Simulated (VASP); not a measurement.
# PbSe2 (R-3m) in VASP: a series of runs

PbSe2 is run at these levels: PBEsol, LDA; tasks: single point.

All numbers are computed with VASP 6.6.1; they aren't measurements. Logs are shortened: lines on timing, memory, paths and dates and some standing lists are left out, and cuts for length are marked.

## 1. The cell of the first run

Symmetry: R-3m, No. 166, trigonal system. The conventional cell has a = 4.030 Å, b = 4.030 Å, c = 17.141 Å, α = 90.00°, β = 90.00°, γ = 120.00°. Pb (site symmetry -3m) has 6 Se at 2.86 Å within 3.8 Å. Se (site symmetry 3m) has 3 Pb at 2.86 Å and 3 Se at 3.33 Å within 3.8 Å.

## 2. Single point, PBEsol

The input, INCAR:

```
SYSTEM = PbSe2
PREC     = Accurate       ! precision mode
ENCUT    = 500            ! plane-wave cutoff, eV
EDIFF    = 1E-6           ! SCF threshold, eV
ISMEAR   = -1             ! smearing method
SIGMA    = 0.02           ! smearing width, eV
LREAL    = .FALSE.        ! projectors in reciprocal space
LASPH    = .TRUE.         ! aspherical terms in the spheres
NELM     = 120            ! most SCF steps
ALGO     = Normal         ! electronic algorithm
ISIF     = 2              ! what is computed and relaxed
LWAVE    = .FALSE.        ! write WAVECAR
LCHARG   = .TRUE.         ! write CHGCAR
GGA      = PS             ! functional
LELF     = .TRUE.         ! ELF
LVHAR    = .TRUE.       
NBANDS   = 20             ! bands
GGA_COMPAT= .FALSE.
```

The input, KPOINTS:

```
regular mesh
0
G
  2 2 2
  0 0 0
```

The input, POSCAR:

```
PbSe2
1.0
    2.0150468105      1.1633878185      5.7137171054
   -2.0150468105      1.1633878185      5.7137171054
    0.0000000000     -2.3267756369      5.7137171054
Pb Se
1 2
Direct
    0.0000000000      0.0000000000      0.0000000000
    0.2362761241      0.2362761241      0.2362761241
    0.7637238759      0.7637238759      0.7637238759
```

Potentials or basis: VASP PAW PBE potentials, release 64 (Pb_d, Se).

Launch:

```sh
> cat potpaw_PBE.64/Pb_d/POTCAR potpaw_PBE.64/Se/POTCAR > POTCAR
> mpirun -np 1 vasp_std > vasp.out
```

OUTCAR:

```text
SYSTEM = PbSe2
   PREC = Accurate
   ENCUT = 500
   EDIFF = 1E-6
   ISMEAR = -1
   LREAL = .FALSE.
   LASPH = .TRUE.
   NELM = 120
   ISIF = 2
   GGA = PS

 ion  position               nearest neighbor table
   1  0.000  0.000  0.000-   3 2.86   2 2.86   3 2.86   3 2.86   2 2.86   2 2.86
   2  0.236  0.236  0.236-   1 2.86   1 2.86   1 2.86
   3  0.764  0.764  0.764-   1 2.86   1 2.86   1 2.86

  LATTYP: Found a trigonal (rhomboedric) cell.
 ALAT       =     6.1693150370
 COS(alpha) =     0.7866334287

  Lattice vectors:

 A1 = (   2.0150468105,   1.1633878185,   5.7137171054)
 A2 = (  -2.0150468105,   1.1633878185,   5.7137171054)
 A3 = (   0.0000000000,  -2.3267756369,   5.7137171054)

Analysis of symmetry for initial positions (statically):
=====================================================================
 Subroutine PRICEL returns:
 Original cell was already a primitive cell.

 Routine SETGRP: Setting up the symmetry group for a
 trigonal (rhombohedral) supercell.

 Subroutine GETGRP returns: Found 12 space group operations
 (whereof 12 operations were pure point group operations)
 out of a pool of 12 trial point group operations.

The static configuration has the point symmetry D_3d.

Analysis of symmetry for dynamics (positions and initial velocities):
=====================================================================
 Subroutine PRICEL returns:
 Original cell was already a primitive cell.

 Routine SETGRP: Setting up the symmetry group for a
 trigonal (rhombohedral) supercell.

 Subroutine GETGRP returns: Found 12 space group operations
 (whereof 12 operations were pure point group operations)
 out of a pool of 12 trial point group operations.

The dynamic configuration has the point symmetry D_3d.

 Subroutine INISYM returns: Found 12 space group operations
 (whereof 12 operations are pure point group operations),
 and found     1 'primitive' translations

----------------------------------------------------------------------------------------

                                     Primitive cell

  volume of cell :      80.3673

[... 60 lines left out ...]
   PREC   = accura    normal or accurate (medium, high low for compatibility)
   ISTART =      0    job   : 0-new  1-cont  2-samecut
   ICHARG =      2    charge: 1-file 2-atom 10-const
   ISPIN  =      1    spin polarized calculation?
   LNONCOLLINEAR =      F non collinear calculations
   LSORBIT =      F    spin-orbit coupling
   LASPH  =      T    aspherical Exc in radial PAW
   ENCUT  =  500.0 eV  36.75 Ry    6.06 a.u.  11.25 11.25 11.25*2*pi/ulx,y,z
   NELM   =    120;   NELMIN=  2; NELMDL= -5     # of ELM steps
   EDIFF  = 0.1E-05   stopping-criterion for ELM
   LREAL  =      F    real-space projection
   EDIFFG = 0.1E-04   stopping-criterion for IOM
   NSW    =      0    number of steps for IOM
   IBRION =     -1    ionic relax: 0-MD 1-quasi-New 2-CG
   NFREE  =      0    steps in history (QN), initial steepest desc. (CG)
   ISIF   =      2    stress and relaxation
   ISYM   =      2    0-nonsym 1-usesym 2-fastsym
   POTIM  = 0.5000    time-step for ionic-motion
   TEBEG  =    0.0;   TEEND  =   0.0 temperature during run
   PSTRESS=    0.0 pullay stress
   NELECT =      26.0000    total number of electrons
   NUPDOWN=      -1.0000    fix difference up-down
   EMIN   =  10.00;   EMAX   =-10.00  energy-range for DOS
   EFERMI =   0.00;   METHOD = LEGACY
   ISMEAR =    -1;   SIGMA  =   0.02  broadening in eV -4-tet -1-fermi 0-gaus
   EFERMI_NEDOS =   21; number of points for ismear=-14 and -15
   IALGO  =     38    algorithm
   IMIX   =      4    mixing-type and parameters
     AMIX     =   0.40;   BMIX     =  1.00
     AMIX_MAG =   1.60;   BMIX_MAG =  1.00
  volume/ion in A,a.u.               =      26.79       180.78
  Fermi-wavevector in a.u.,A,eV,Ry     =   1.123844  2.123757 17.184506  1.263026
  Thomas-Fermi vector in A             =   2.260513
   LORBIT       =      0    0 simple, 1 ext, 2 COOP (PROOUT), +10 PAW based schemes
   GGA     = PS    functional components
   LHFCALC =     F    Hartree Fock is set to
   AEXX    =    0.0000 exact exchange contribution
   IVDW    =     0    specifies the selected vdW correction
   LEPSILON=     F    determine dielectric tensor
   LRPA    =     F    only Hartree local field effects (RPA)
 non-spin polarized calculation
  energy-cutoff  :      500.00
  volume of cell :       80.37
 maximum number of plane-waves:      2061
 NGX is ok and might be reduce to    48

 number of electron      26.0000001 magnetization

 Free energy of the ion-electron system (eV)
  ---------------------------------------------------
  ext. energy  EPLUGINS =         0.00000000
  ---------------------------------------------------
  free energy    TOTEN  =       -11.06359520 eV

  energy without entropy =      -11.05395637  energy(sigma->0) =      -11.05877579

 E-fermi :   4.0765     XC(G=0):  -9.7133

 val. band max:        4.0626170664   @ k =   0.5000   0.5000  -0.0000
 cond. band min:       4.2395405057   @ k =   0.5000   0.5000  -0.0000
 fundamental gap:      0.1769234392
 Fermi energy:         4.0764920957

 k-point     1 :       0.0000    0.0000    0.0000
  band No.  band energies     occupation
      1     -12.3318      2.00000
      2     -12.3318      2.00000
      3     -12.2907      2.00000
      4     -12.2550      2.00000
      5     -12.2550      2.00000
      6      -9.7292      2.00000
[... 81 lines left out ...]
     19      12.7443      0.00000
     20      12.7443      0.00000

------------------------ aborting loop because EDIFF is reached ----------------------------------------

  FORCE on cell =-STRESS in cart. coord.  units (eV):
  Direction    XX          YY          ZZ          XY          YZ          ZX
  --------------------------------------------------------------------------------------
  -------------------------------------------------------------------------------------
  Total        4.1710727      4.1710727     -2.5837034      0.0000000     -0.0000000     -0.0000000
  in kB       83.1531506     83.1531506    -51.5078724      0.0000000     -0.0000000     -0.0000000
  external PRESSURE =      38.2661429 kB  Pullay stress =       0.0000000 kB

 VOLUME and BASIS-vectors are now :
 -----------------------------------------------------------------------------
  energy-cutoff  :      500.00
  volume of cell :       80.37
      direct lattice vectors                 reciprocal lattice vectors
     2.015046810  1.163387818  5.713717105     0.248133193  0.143259766  0.058339138
    -2.015046810  1.163387818  5.713717105    -0.248133193  0.143259766  0.058339138
     0.000000000 -2.326775637  5.713717105     0.000000000 -0.286519532  0.058339138

 POSITION                                       TOTAL-FORCE (eV/Angst)
 -----------------------------------------------------------------------------------
      0.00000      0.00000      0.00000         0.000000      0.000000     -0.000000
      0.00000      0.00000      4.05004        -0.000000     -0.000000     -1.054070
      0.00000      0.00000     13.09111        -0.000000      0.000000      1.054070
 -----------------------------------------------------------------------------------
    total drift:                                0.000000      0.000000      0.000000

  FREE ENERGIE OF THE ION-ELECTRON SYSTEM (eV)
  ---------------------------------------------------
  free  energy   TOTEN  =       -11.0635951996 eV

  energy  without entropy=      -11.0539563729  energy(sigma->0) =      -11.05877579
```

OSZICAR:

```text
N       E                     dE             d eps       ncg     rms          rms(c)
DAV:   1     0.211704004066E+03    0.21170E+03   -0.11490E+04   160   0.122E+03
DAV:   2     0.582144820673E+01   -0.20588E+03   -0.19895E+03   180   0.316E+02
DAV:   3    -0.107174918823E+02   -0.16539E+02   -0.16226E+02   204   0.976E+01
DAV:   4    -0.112304180600E+02   -0.51293E+00   -0.51208E+00   196   0.179E+01
DAV:   5    -0.112436920907E+02   -0.13274E-01   -0.13273E-01   208   0.316E+00    0.385E+00
DAV:   6    -0.110772465510E+02    0.16645E+00   -0.32042E-01   244   0.572E+00    0.240E+00
DAV:   7    -0.110628461174E+02    0.14400E-01   -0.10091E-01   228   0.209E+00    0.803E-01
DAV:   8    -0.110632490755E+02   -0.40296E-03   -0.10713E-02   216   0.108E+00    0.133E-01
DAV:   9    -0.110635542531E+02   -0.30518E-03   -0.11309E-03   172   0.257E-01    0.575E-02
DAV:  10    -0.110635851337E+02   -0.30881E-04   -0.19425E-04   196   0.875E-02    0.222E-02
DAV:  11    -0.110635940068E+02   -0.88731E-05   -0.25710E-05   176   0.353E-02    0.102E-02
DAV:  12    -0.110635952224E+02   -0.12156E-05   -0.40517E-06   200   0.118E-02    0.507E-03
DAV:  13    -0.110635951996E+02    0.22850E-07   -0.13940E-06   144   0.922E-03
   1 F= -.11063595E+02 E0= -.11058776E+02  d E =-.963883E-02
```

stdout:

```text
POSCAR found type information on POSCAR PbSe
 POSCAR found :  2 types and       3 ions
 scaLAPACK will be used
 -----------------------------------------------------------------------------
|                                                                             |
|                                                                             |
|     You enforced a specific xc type in the INCAR file but a different       |
|     I HOPE YOU KNOW WHAT YOU ARE DOING!                                     |
|                                                                             |
 -----------------------------------------------------------------------------

 LDA part: xc-table for (Slater+PW92), standard interpolation
 POSCAR, INCAR and KPOINTS ok, starting setup
 FFT: planning ... GRIDC
 FFT: planning ... GRID_SOFT
 FFT: planning ... GRID
 WAVECAR not read
 entering main loop
```

Run time: 14 s. Hardware: 1 thread of Intel Xeon 8481C, shared host; peak memory 0.31 GiB.

What came out:

- Free energy: -11.0636 eV
- Pressure: 3.8 GPa
- Largest force: 1.054 eV/Å
- Band gap on the k mesh: zero (bands 13 and 14 overlap by 0.31 eV)

Forces on the atoms (eV/Å):
```
Pb   0.000  0.000  0.000
Se   0.000  0.000 -1.054
Se   0.000  0.000  1.054
```

Stress tensor (GPa, compression positive):
```
 8.32  0.00  0.00
 0.00  8.32  0.00
 0.00  0.00 -5.15
```

Levels at points of the mesh, in eV from the Fermi level:
| k point | band 9 | band 10 | band 11 | band 12 | band 13 | band 14 | band 15 | band 16 | band 17 | band 18 |
| --- | --- | --- | --- | --- | --- | --- | --- | --- | --- | --- |
| (0.00, 0.00, 0.00) | -0.79 | -0.79 | -0.74 | -0.60 | -0.60 | -0.32 | 2.85 | 3.95 | 3.95 | 7.69 |
| (0.50, 0.00, 0.00) | -4.06 | -2.96 | -2.18 | -1.98 | -1.31 | 0.75 | 3.41 | 5.73 | 5.77 | 7.06 |
| (0.50, 0.50, 0.00) | -4.73 | -2.68 | -1.62 | -1.26 | -0.01 | 0.16 | 2.94 | 4.34 | 5.07 | 5.78 |
| (0.50, 0.50, 0.50) | -2.48 | -1.24 | -1.24 | -0.15 | -0.15 | 1.82 | 2.67 | 4.28 | 4.28 | 6.32 |

Caveat: the k points lie up to 0.92 Å⁻¹ apart, too coarse for converged energies, forces and pressures; semilocal functionals underestimate gaps, and a narrow one can read as zero; the PAW data sets were made with another functional, which shifts forces and pressure a little; spin-orbit coupling is left out, which moves the levels of the heavy elements.

## 3. Single point, LDA

The input, INCAR:

```
SYSTEM = PbSe2
ALGO     = Normal         ! electronic algorithm
EDIFF    = 1E-6           ! SCF threshold, eV
ENCUT    = 500            ! plane-wave cutoff, eV
GGA      = CA             ! functional
GGA_COMPAT= .False.      
ISIF     = 2              ! what is computed and relaxed
ISMEAR   = -1             ! smearing method
LASPH    = .True.         ! aspherical terms in the spheres
LCHARG   = .True.         ! write CHGCAR
LELF     = .True.         ! ELF
LREAL    = .False.        ! projectors in reciprocal space
LVHAR    = .True.       
LWAVE    = .False.        ! write WAVECAR
NBANDS   = 20             ! bands
NELM     = 120            ! most SCF steps
PREC     = Accurate       ! precision mode
SIGMA    = 0.02           ! smearing width, eV
```

The input, KPOINTS:

```
k-points
0
Gamma
  6 6 6
  0 0 0
```

POSCAR is that of step 2.

Potentials or basis: VASP PAW LDA potentials, release 64 (Pb_d, Se).

Launch:

```sh
> cat potpaw_LDA.64/Pb_d/POTCAR potpaw_LDA.64/Se/POTCAR > POTCAR
> mpirun -np 1 vasp_std > vasp.out
```

Wall time 74 s (1 thread of Intel Xeon 8481C, shared host); peak memory 0.27 GiB.

It converged, with:

| Property | Result |
| --- | --- |
| Free energy | -12.7028 eV |
| Pressure | -2.0 GPa |
| Largest force | 0.204 eV/Å |
| Band gap on the k mesh | zero (bands 13 and 14 overlap by 0.62 eV) |

Forces in eV/Å, atoms in the order of the input:
```
Pb   0.000  0.000  0.000
Se   0.000  0.000 -0.204
Se   0.000  0.000  0.204
```

Stress tensor (GPa, compression positive):
```
-1.74  0.00  0.00
 0.00 -1.74  0.00
 0.00  0.00 -2.40
```

Levels at points of the mesh, in eV from the Fermi level:
| k point | band 10 | band 11 | band 12 | band 13 | band 14 | band 15 | band 16 | band 17 |
| --- | --- | --- | --- | --- | --- | --- | --- | --- |
| (0.00, 0.00, 0.00) | -0.83 | -0.76 | -0.64 | -0.64 | -0.31 | 2.83 | 3.91 | 3.91 |
| (0.50, 0.00, 0.00) | -2.91 | -2.15 | -1.99 | -1.35 | 0.71 | 3.34 | 5.71 | 5.71 |
| (0.50, 0.50, 0.00) | -2.70 | -1.62 | -1.29 | -0.07 | 0.18 | 2.91 | 4.33 | 5.10 |
| (0.50, 0.50, 0.50) | -1.28 | -1.28 | -0.19 | -0.19 | 1.84 | 2.59 | 4.24 | 4.24 |

Caveat: semilocal functionals underestimate gaps, and a narrow one can read as zero; spin-orbit coupling is left out, which moves the levels of the heavy elements.

## 4. Single point, PBEsol

The input, INCAR:

```
PREC = Accurate
ENCUT = 500
EDIFF = 1E-6
ISMEAR = -1
SIGMA = 0.02
LREAL = False
LASPH = True
NELM = 120
ALGO = Normal
ISIF = 2
LWAVE = False
LCHARG = False
GGA = PS
NBANDS = 20
GGA_COMPAT = False
```

The input, KPOINTS:

```
Automatic mesh
0
Gamma
  6 6 6
```

POSCAR is that of step 3.

Potentials or basis: VASP PAW PBE potentials, release 64 (Pb_d, Se).

Launch:

```sh
> cat potpaw_PBE.64/Pb_d/POTCAR potpaw_PBE.64/Se/POTCAR > POTCAR
> mpirun -np 1 vasp_std > vasp.out
```

It took 88 s on 1 thread of Intel Xeon 8481C, shared host; peak memory 0.33 GiB.

It converged, with:

| Property | Result |
| --- | --- |
| Free energy | -11.8334 eV |
| Pressure | -0.5 GPa |
| Largest force | 0.261 eV/Å |
| Band gap on the k mesh | zero (bands 13 and 14 overlap by 0.63 eV) |

Forces in eV/Å, atoms in the order of the input:
```
Pb   0.000  0.000  0.000
Se   0.000  0.000 -0.261
Se   0.000  0.000  0.261
```

Stress tensor (GPa, compression positive):
```
-0.31  0.00  0.00
 0.00 -0.31  0.00
 0.00  0.00 -0.79
```

Levels at points of the mesh, in eV from the Fermi level:
```tsv
k point	band 9	band 10	band 11	band 12	band 13	band 14	band 15	band 16	band 17	band 18
(0.00, 0.00, 0.00)	-0.84	-0.84	-0.73	-0.65	-0.65	-0.31	2.86	3.94	3.94	7.65
(0.50, 0.00, 0.00)	-4.10	-2.91	-2.16	-2.00	-1.37	0.71	3.37	5.75	5.76	7.04
(0.50, 0.50, 0.00)	-4.73	-2.71	-1.63	-1.28	-0.08	0.18	2.95	4.36	5.07	5.74
(0.50, 0.50, 0.50)	-2.45	-1.29	-1.29	-0.20	-0.20	1.86	2.64	4.28	4.28	6.32
```

Caveat: semilocal functionals underestimate gaps, and a narrow one can read as zero; the PAW data sets were made with another functional, which shifts forces and pressure a little; spin-orbit coupling is left out, which moves the levels of the heavy elements.

## 5. Overview

```csv
level,potentials or basis,k mesh,gap on the mesh (eV),pressure (GPa),largest force (eV/Å)
PBEsol,"VASP PAW PBE potentials, release 64 (Pb_d, Se)",2 × 2 × 2,none,3.8,1.05
LDA,"VASP PAW LDA potentials, release 64 (Pb_d, Se)",6 × 6 × 6,none,-2.0,0.20
PBEsol,"VASP PAW PBE potentials, release 64 (Pb_d, Se)",6 × 6 × 6,none,-0.5,0.26
```

Alike in all rows: task single point; no spin polarisation; cell as given; cutoff (eV) 500; smearing fermi-dirac 0.02 eV.

Caveats: some runs use coarse meshes; semilocal functionals underestimate gaps, and a narrow one can read as zero; spin-orbit coupling is left out, which moves the levels of the heavy elements; the PAW data sets were made with another functional, which shifts forces and pressure a little (at least some runs).

Total energies depend on the potentials used, so only differences within one code and one set of settings carry meaning.

The gap in the log of VASP goes by the Fermi energy; the results here count the filled bands.